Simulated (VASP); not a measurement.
# Ca (Pm-3m) in VASP: notebook

Ca is run at these levels: LDA; tasks: single point, relaxation of cell and atoms.

Program: VASP 6.6.1. These are calculated values, not measurements. Logs are shortened: lines on timing, memory, paths and dates and some standing lists are left out, and cuts for length are marked.

## Step 1: The cell of the first run

It takes space group Pm-3m (No. 221, cubic). Conventional cell: a = 2.769 Å, b = 2.769 Å, c = 2.769 Å, α = 90.00°, β = 90.00°, γ = 90.00°. Ca (site symmetry m-3m) has 6 Ca at 2.77 Å within 3.6 Å.

This isn't the form of Ca at room conditions, which is fcc.

## Step 2: Single point, LDA

Input file INCAR:

```
ALGO = Normal
EDIFF = 1E-7
ENCUT = 520
GGA = CA
ISIF = 2
ISMEAR = -1
LASPH = T
LCHARG = F
LREAL = F
LWAVE = F
NBANDS = 11
NELM = 100
PREC = Accurate
SIGMA = 0.08
```

Input file KPOINTS:

```
k-points
0
Gamma
  13 13 13
```

Input file POSCAR:

```
Ca
1.0
    2.7686166755      0.0000000000      0.0000000000
    0.0000000000      2.7686166755      0.0000000000
    0.0000000000      0.0000000000      2.7686166755
Ca
1
Direct
    0.0000000000      0.0000000000      0.0000000000
```

Potentials or basis: VASP PAW LDA potentials, release 64 (Ca_sv).

Run with:

```bash
> cat potpaw_LDA.64/Ca_sv/POTCAR > POTCAR
> mpirun -np 1 vasp_std > vasp.out
```

OUTCAR:

```text
EDIFF = 1E-7
   ENCUT = 520
   GGA = CA
   ISIF = 2
   ISMEAR = -1
   LASPH = T
   LREAL = F
   NELM = 100
   PREC = Accurate

 ion  position               nearest neighbor table
   1  0.000  0.000  0.000-

  LATTYP: Found a simple cubic cell.
 ALAT       =     2.7686166755

  Lattice vectors:

 A1 = (   2.7686166755,   0.0000000000,   0.0000000000)
 A2 = (   0.0000000000,   2.7686166755,   0.0000000000)
 A3 = (   0.0000000000,   0.0000000000,   2.7686166755)

Analysis of symmetry for initial positions (statically):
=====================================================================
 Subroutine PRICEL returns:
 Original cell was already a primitive cell.

 Routine SETGRP: Setting up the symmetry group for a
 simple cubic supercell.

 Subroutine GETGRP returns: Found 48 space group operations
 (whereof 48 operations were pure point group operations)
 out of a pool of 48 trial point group operations.

The static configuration has the point symmetry O_h .

Analysis of symmetry for dynamics (positions and initial velocities):
=====================================================================
 Subroutine PRICEL returns:
 Original cell was already a primitive cell.

 Routine SETGRP: Setting up the symmetry group for a
 simple cubic supercell.

 Subroutine GETGRP returns: Found 48 space group operations
 (whereof 48 operations were pure point group operations)
 out of a pool of 48 trial point group operations.

The dynamic configuration has the point symmetry O_h .

 Subroutine INISYM returns: Found 48 space group operations
 (whereof 48 operations are pure point group operations),
 and found     1 'primitive' translations

----------------------------------------------------------------------------------------

                                     Primitive cell

  volume of cell :      21.2221

  direct lattice vectors                    reciprocal lattice vectors
     2.768616676  0.000000000  0.000000000     0.361191207  0.000000000  0.000000000
     0.000000000  2.768616676  0.000000000     0.000000000  0.361191207  0.000000000
     0.000000000  0.000000000  2.768616676     0.000000000  0.000000000  0.361191207

  length of vectors
     2.768616676  2.768616676  2.768616676     0.361191207  0.361191207  0.361191207

  position of ions in fractional coordinates (direct lattice)
     0.000000000  0.000000000  0.000000000
[... 79 lines left out ...]
   NSW    =      0    number of steps for IOM
   IBRION =     -1    ionic relax: 0-MD 1-quasi-New 2-CG
   NFREE  =      0    steps in history (QN), initial steepest desc. (CG)
   ISIF   =      2    stress and relaxation
   ISYM   =      2    0-nonsym 1-usesym 2-fastsym
   POTIM  = 0.5000    time-step for ionic-motion
   TEBEG  =    0.0;   TEEND  =   0.0 temperature during run
   PSTRESS=    0.0 pullay stress
   NELECT =      10.0000    total number of electrons
   NUPDOWN=      -1.0000    fix difference up-down
   EMIN   =  10.00;   EMAX   =-10.00  energy-range for DOS
   EFERMI =   0.00;   METHOD = LEGACY
   ISMEAR =    -1;   SIGMA  =   0.08  broadening in eV -4-tet -1-fermi 0-gaus
   EFERMI_NEDOS =   21; number of points for ismear=-14 and -15
   IALGO  =     38    algorithm
   IMIX   =      4    mixing-type and parameters
     AMIX     =   0.40;   BMIX     =  1.00
     AMIX_MAG =   1.60;   BMIX_MAG =  1.00
  volume/ion in A,a.u.               =      21.22       143.21
  Fermi-wavevector in a.u.,A,eV,Ry     =   1.273929  2.407377 22.080839  1.622896
  Thomas-Fermi vector in A             =   2.406726
   LORBIT       =      0    0 simple, 1 ext, 2 COOP (PROOUT), +10 PAW based schemes
   GGA     = CA    functional components
   LHFCALC =     F    Hartree Fock is set to
   AEXX    =    0.0000 exact exchange contribution
   IVDW    =     0    specifies the selected vdW correction
   LEPSILON=     F    determine dielectric tensor
   LRPA    =     F    only Hartree local field effects (RPA)
 non-spin polarized calculation
  energy-cutoff  :      520.00
  volume of cell :       21.22
 maximum number of plane-waves:       587
 NGX is ok and might be reduce to    24

 number of electron      10.0000003 magnetization

 Free energy of the ion-electron system (eV)
  ---------------------------------------------------
  ext. energy  EPLUGINS =         0.00000000
  ---------------------------------------------------
  free energy    TOTEN  =        -1.16197758 eV

  energy without entropy =       -1.15724130  energy(sigma->0) =       -1.15960944

 E-fermi :   5.0297     XC(G=0): -10.5378

 val. band max:        5.0033934235   @ k =   0.4615   0.4615   0.4615
 cond. band min:       5.2766432279   @ k =   0.0000   0.0000   0.0000
 fundamental gap:      0.2732498044
 Fermi energy:         5.0296764773

 k-point     1 :       0.0000    0.0000    0.0000
  band No.  band energies     occupation
      1     -35.8456      2.00000
      2     -16.2553      2.00000
      3     -16.2553      2.00000
      4     -16.2553      2.00000
      5       0.7446      2.00000
      6       5.2766      0.08729
      7       5.2766      0.08729
      8      12.0688      0.00000
      9      12.0688      0.00000
     10      12.0688      0.00000
     11      19.9731      0.00000
[... 309 lines left out ...]
 k-point    24 :       0.3846    0.3077    0.0000
  band No.  band energies     occupation
      1     -35.4300      2.00000
      2     -17.5633      2.00000
      3     -17.2077      2.00000
      4     -16.0124      2.00000
      5       3.8438      2.00000
      6       6.1128      0.00000
      7       8.8825      0.00000
      8       9.8836      0.00000
      9       9.9606      0.00000
     10      10.5529      0.00000
     11      15.1231      0.00000

 [... further k-points ...]

------------------------ aborting loop because EDIFF is reached ----------------------------------------

  FORCE on cell =-STRESS in cart. coord.  units (eV):
  Direction    XX          YY          ZZ          XY          YZ          ZX
  --------------------------------------------------------------------------------------
  -------------------------------------------------------------------------------------
  Total        2.6892095      2.6892095      2.6892095      0.0000000      0.0000000     -0.0000000
  in kB      203.0236946    203.0236946    203.0236946      0.0000000      0.0000000     -0.0000000
  external PRESSURE =     203.0236946 kB  Pullay stress =       0.0000000 kB

 VOLUME and BASIS-vectors are now :
 -----------------------------------------------------------------------------
  energy-cutoff  :      520.00
  volume of cell :       21.22
      direct lattice vectors                 reciprocal lattice vectors
     2.768616676  0.000000000  0.000000000     0.361191207  0.000000000  0.000000000
     0.000000000  2.768616676  0.000000000     0.000000000  0.361191207  0.000000000
     0.000000000  0.000000000  2.768616676     0.000000000  0.000000000  0.361191207

 POSITION                                       TOTAL-FORCE (eV/Angst)
 -----------------------------------------------------------------------------------
      0.00000      0.00000      0.00000         0.000000      0.000000      0.000000
 -----------------------------------------------------------------------------------
    total drift:                               -0.000000      0.000000      0.000000

  FREE ENERGIE OF THE ION-ELECTRON SYSTEM (eV)
  ---------------------------------------------------
  free  energy   TOTEN  =        -1.1619775796 eV

  energy  without entropy=       -1.1572413003  energy(sigma->0) =       -1.15960944
```

OSZICAR:

```text
N       E                     dE             d eps       ncg     rms          rms(c)
DAV:   1     0.701797615766E+02    0.70180E+02   -0.55695E+03  1848   0.925E+02
DAV:   2     0.173285069279E+00   -0.70006E+02   -0.69081E+02  2022   0.230E+02
DAV:   3    -0.121038319749E+01   -0.13837E+01   -0.13689E+01  2409   0.316E+01
DAV:   4    -0.124383943198E+01   -0.33456E-01   -0.33402E-01  2196   0.422E+00
DAV:   5    -0.124476330120E+01   -0.92387E-03   -0.92383E-03  2435   0.535E-01    0.269E+00
DAV:   6    -0.118875625533E+01    0.56007E-01   -0.16291E-02  2736   0.101E+00    0.146E+00
DAV:   7    -0.116180301138E+01    0.26953E-01   -0.27951E-02  2822   0.121E+00    0.128E-01
DAV:   8    -0.116198597371E+01   -0.18296E-03   -0.39228E-04  2612   0.159E-01    0.290E-02
DAV:   9    -0.116197802126E+01    0.79525E-05   -0.48527E-05  2850   0.414E-02    0.578E-03
DAV:  10    -0.116197760091E+01    0.42035E-06   -0.14695E-06  2001   0.125E-02    0.125E-03
DAV:  11    -0.116197757963E+01    0.21284E-07   -0.11698E-07  1595   0.397E-03
   1 F= -.11619776E+01 E0= -.11596094E+01  d E =-.473628E-02
```

stdout:

```text
POSCAR found type information on POSCAR Ca
 POSCAR found :  1 types and       1 ions
 scaLAPACK will be used
 LDA part: xc-table for (Slater(with rela. corr.)+CA(PZ))
 , standard interpolation
 POSCAR, INCAR and KPOINTS ok, starting setup
 FFT: planning ... GRIDC
 FFT: planning ... GRID_SOFT
 FFT: planning ... GRID
 WAVECAR not read
 entering main loop
```

It took 21 s on 1 thread of Intel Xeon 8259CL, shared host; peak memory 0.14 GiB.

What came out:

```
Free energy : -1.1620 eV
Pressure    : 20.3 GPa
```

Levels at points of the mesh, in eV from the Fermi level:
```csv
k point,band 2,band 3,band 4,band 5,band 6,band 7,band 8,band 9
"(0.00, 0.00, 0.00)",-21.28,-21.28,-21.28,-4.29,0.25,0.25,7.04,7.04
```

Caveat: the cell stands under pressure.

## Step 3: Single point, LDA

Input file INCAR:

```
SYSTEM = Ca
PREC     = Accurate       ! precision mode
ENCUT    = 520            ! plane-wave cutoff, eV
EDIFF    = 1E-7           ! SCF threshold, eV
ISMEAR   = -1             ! smearing method
SIGMA    = 0.08           ! smearing width, eV
LREAL    = .FALSE.        ! projectors in reciprocal space
LASPH    = .TRUE.         ! aspherical terms in the spheres
NELM     = 80             ! most SCF steps
ALGO     = Normal         ! electronic algorithm
ISIF     = 2              ! what is computed and relaxed
LWAVE    = .FALSE.        ! write WAVECAR
LCHARG   = .FALSE.        ! write CHGCAR
NBANDS   = 11             ! bands
```

Input file KPOINTS:

```
regular mesh
0
G
  13 13 13
  0 0 0
```

POSCAR is that of step 2.

Potentials or basis: VASP PAW LDA potentials, release 64 (Ca_sv).

Run with:

```bash
> cat potpaw_LDA.64/Ca_sv/POTCAR > POTCAR
> mpirun -np 1 vasp_std > vasp.out
```

Run time: 20 s. Hardware: 1 thread of Intel Xeon 8259CL, shared host; peak memory 0.14 GiB.

Results (log left out):

```
Free energy : -1.1620 eV
Pressure    : 20.3 GPa
```

Levels at points of the mesh, in eV from the Fermi level:
```
           k point  band 1  band 2  band 3  band 4  band 5  band 6  band 7  band 8  band 9  band 10
(0.00, 0.00, 0.00)  -40.88  -21.28  -21.28  -21.28   -4.29    0.25    0.25    7.04    7.04     7.04
```

Caveat: the cell stands under pressure.

(Continued in part 2 of 2.)
